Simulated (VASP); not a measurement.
# RbScS2: single point with PBE

RbScS2:

```xyz
4
Lattice="1.8163 3.1605 0.0501 -1.9013 3.2096 -0.0253 0.1771 -2.0951 7.3004" Properties=species:S:1:pos:R:3 pbc="T T T"
Rb    0.0494    0.1625    0.0369
Sc   -0.2228    2.1955    3.7018
S     0.0882    0.2664    5.1039
S     0.0464    4.3502    2.2195
```

```yaml
Program: VASP 6.6.1
Task: single point
Functional: PBE
Potentials_or_basis: VASP PAW PBE potentials, release 64 (Rb_sv, Sc_sv, S)
Cutoff: 520 eV
k_mesh: 5 × 5 × 2
Occupations: fermi-dirac, width 0.05 eV
Spin: no spin polarisation
```

| Quantity | Value |
| --- | --- |
| Pressure | 9.5 GPa |
| Largest force | 1.560 eV/Å |
| Band gap on the k mesh | 1.98 eV (least direct gap 2.59 eV) |

Forces in eV/Å, atoms in the order of the input:
```
Rb  -0.093 -0.002 -0.067
Sc   1.190  0.824 -0.581
S   -0.329 -0.764  0.096
S   -0.768 -0.058  0.552
```

Stress tensor (GPa, compression positive):
```
 8.61 -0.19 -0.74
-0.19  9.86 -0.90
-0.74 -0.90 10.14
```

Levels at points of the mesh, in eV from the valence-band top:
```tsv
k point	band 13	band 14	band 15	band 16	band 17	band 18	band 19	band 20
(0.00, 0.00, 0.00)	-1.42	-0.27	-0.11	0.00	2.59	2.91	3.19	4.08
(0.00, 0.00, 0.50)	-1.58	-0.91	-0.25	-0.13	2.88	3.01	3.17	3.87
```

It took 79 s on 1 thread of Intel(R) Xeon(R) Platinum 8488C (Sapphire Rapids), with other jobs on the host, peak memory 0.23 GiB.

Caveat: the k points lie up to 0.43 Å⁻¹ apart; an odd mesh through Γ misses points on the zone boundary, where band edges can lie; forces of over 1 eV/Å act on the atoms, so gaps and moduli don't describe the material at rest.
